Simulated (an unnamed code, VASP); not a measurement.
# One calculation of Cd3Mo, two programs

```
Cd Mo
1.0
     5.99402    0.00000    0.00000
    -2.99701    5.19097    0.00000
     0.00000    0.00000    4.97293
Cd Mo
6 2
Direct
  0.82946 0.65891 0.25000
  0.17054 0.82946 0.75000
  0.34109 0.17054 0.25000
  0.17054 0.34109 0.75000
  0.82946 0.17054 0.25000
  0.65891 0.82946 0.75000
  0.33333 0.66667 0.25000
  0.66667 0.33333 0.75000
```

Alike in both runs: functional PBE; k mesh 3 × 3 × 4; occupations gaussian, width 0.1 eV; no spin polarisation.

The unnamed code relaxed the structure, and its values are those at the end. VASP's run is a single point on that final structure, the one shown.

```csv
,VASP,unnamed code
version,VASP 6.6.1,unnamed code
potentials or method,"VASP PAW PBE potentials, release 64 (Cd, Mo_sv)","scalar-relativistic, plane waves, PAW"
plane-wave cutoff (eV),500,420
valence electrons in the cell,100,148
```

```csv
,VASP,unnamed code,unnamed code less VASP
gap on the k mesh at the Fermi level (eV),none,none,-
pressure (GPa),0.6,0.0,-0.61
rms of the force components (eV/Å),0.000,0.005,+0.0053
```

A gap of «none» marks a metal or a gap that the smearing closes. VASP's potentials hold 100 valence electrons a cell and the unnamed code's 148, so a difference there can come from the potentials and not from the codes.

The k mesh is coarse, so the values compare programs but aren't converged.

Cost of the runs:

|  | unnamed code | VASP |
| --- | --- | --- |
| wall time | 41 s | not given |
| run on | 1 thread | 1 core |
| processor | Arm Neoverse V2 | Intel Xeon Platinum 8259CL (Skylake/Cascade Lake) |
| launch command | `dft run input.yaml --threads 1 --pin off --max-ram 2560MiB --backend cpu --events-out ev --progress --plain --runs-dir out` | `mpirun -np 1 vasp_std > vasp.out` |

Each time is that of a single run on a shared host, so it is rough. The unnamed code's time covers its whole relaxation, of 5 steps. The unnamed code was a development build. These times show the scale of the cost.
